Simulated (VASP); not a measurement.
A run of VASP 6.6.1 is set up as follows.

File INCAR:

```
PREC = Accurate ; ENCUT = 600
EDIFF = 1E-6 ; ISMEAR = 0
SIGMA = 0.1 ; LREAL = F
LASPH = T ; NELM = 100
ALGO = Fast ; ISIF = 3
LWAVE = F ; LCHARG = F
GGA = PE ; IBRION = 2
NSW = 90 ; EDIFFG = -0.0325
```

File KPOINTS:

```
Automatic mesh
0
Gamma
  8 8 4
```

Contents of POSCAR:

```
Ta
1.0
    2.4339907633     -1.6280251244      0.0016380136
    2.4339907633      1.6280251244      0.0016380136
   -0.5927193356      0.0000000000      4.8695663113
Ta
2
Direct
    0.2335941933      0.2335941933      0.2627483778
    0.7664058067      0.7664058067      0.7372516222
```

Potentials or basis: VASP PAW PBE potentials, release 64 (Ta_pv).

Launch:

```console
$ cat potpaw_PBE.64/Ta_pv/POTCAR > POTCAR
$ mpirun -np 1 vasp_std > vasp.out
```

**Question.** Estimate the band gap on the k mesh.

**Answer.** Zero (bands 11 and 12 overlap by 3.03 eV).

**Question.** Estimate the relaxed cell.

**Answer.** a = 2.877 Å, b = 2.877 Å, c = 4.695 Å, α = 90.01°, β = 90.01°, γ = 69.80°.

Stress tensor (GPa, compression positive):
```
 0.08  0.00  0.02
 0.00 -0.02  0.00
 0.02  0.00 -0.15
```

Caveat: the cell differs from its parent crystal (atoms taken out); spin-orbit coupling is left out, which moves the levels of the heavy elements.

Time and hardware: the PBE cell relaxation behind this (2 atoms in its input) took 2.8 min (wall time) on one MPI rank of Intel Xeon Platinum 8559C (Emerald Rapids). The host was shared, so the time is rough.
